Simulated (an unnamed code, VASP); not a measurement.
## Two plane-wave programs on TaN

The input INCAR:

```
PREC     = Accurate       # precision mode
ENCUT    = 700            # plane-wave cutoff, eV
EDIFF    = 1E-6           # SCF threshold, eV
ISMEAR   = 0              # smearing method
SIGMA    = 0.15           # smearing width, eV
LREAL    = F              # projectors in reciprocal space
LASPH    = T              # aspherical terms in the spheres
NELM     = 120            # most SCF steps
ALGO     = Normal         # electronic algorithm
ISIF     = 2              # what is computed and relaxed
LWAVE    = F              # write WAVECAR
LCHARG   = F              # write CHGCAR
GGA      = PE             # functional
NBANDS   = 16             # bands
GGA_COMPAT= F
```

Contents of KPOINTS:

```
Automatic mesh
0
Gamma
  18 18 18
```

The input POSCAR:

```
TaN
1.0
    0.0000000000      2.1308283279      2.3626801149
    2.1308283279      0.0000000000      2.3626801149
    2.1308283279      2.1308283279      0.0000000000
Ta N
1 1
Direct
    0.4984171920      0.5015828080      0.5015828080
    0.0204473300     -0.0204473300     -0.0204473300
```

Input for the unnamed code:

```yaml
crystal:
  lattice:
    - [0.0, 2.1308283279, 2.3626801149]
    - [2.1308283279, 0.0, 2.3626801149]
    - [2.1308283279, 2.1308283279, 0.0]
  atoms:
    - { symbol: Ta, position: [0.498417192, 0.501582808, 0.501582808] }
    - { symbol: "N", position: [0.02044733, -0.02044733, -0.02044733] }
basis:
  ecutwfc: 520.0
kpoints:
  mp_grid: { grid: [18, 18, 18] }
hamiltonian:
  xc: pbe
  pseudopotentials: { kind: paw, paw: { folder: soft_1 } }
scf:
  occupations: { method: gaussian, width: 0.15 }
output:
  forces: true
  stress: true
  eigenvalues: true
```

Change from the starting cell: mode 4 frozen in at -0.090 Å, strain +e along z and -e/2 along x and y +0.0700.

Alike in both runs: task single point; functional PBE; k mesh 18 × 18 × 18; occupations gaussian, width 0.15 eV; no spin polarisation.

|  | VASP | unnamed code |
| --- | --- | --- |
| version | VASP 6.6.1 | unnamed code |
| potentials or method | VASP PAW PBE potentials, release 64 (Ta_sv_GW, N) | scalar-relativistic, plane waves, PAW |
| plane-wave cutoff (eV) | 700 | 520 |
| valence electrons in the cell | 18 | 18 |

The unnamed code gave:

* gap on the k mesh at the Fermi level (eV): none
* pressure (GPa): 11.7
* traceless stress, the component that is largest in VASP (GPa): -26.90
* rms of the force components (eV/Å): 0.733

What did VASP give for the same quantities?

gap on the k mesh at the Fermi level (eV): none; pressure (GPa): 11.9; traceless stress, the component that is largest in VASP (GPa): -27.17; rms of the force components (eV/Å): 0.739.

Atom by atom the forces differ by 0.006 eV/Å (rms over components). A gap of «none» marks a metal or a gap that the smearing closes.

Neither program's run includes spin-orbit coupling.

Time and hardware:

|  | unnamed code | VASP |
| --- | --- | --- |
| wall time | 26 s | not given |
| run on | 1 thread | 1 core |
| processor | Intel Xeon Platinum 8259CL (Skylake/Cascade Lake) | Intel Xeon 6975P-C (Granite Rapids) |
| launch command | `dft run input.yaml --threads 1 --pin off --max-ram 2048MiB --backend cpu --events-out ev --progress --plain --runs-dir out` | `mpirun -np 1 vasp_std > vasp.out` |

Each time is that of a single run on a host shared with other jobs, which can slow it. A run may also have computed things that aren't shown. The unnamed code was a development build. These times show the scale of the cost.
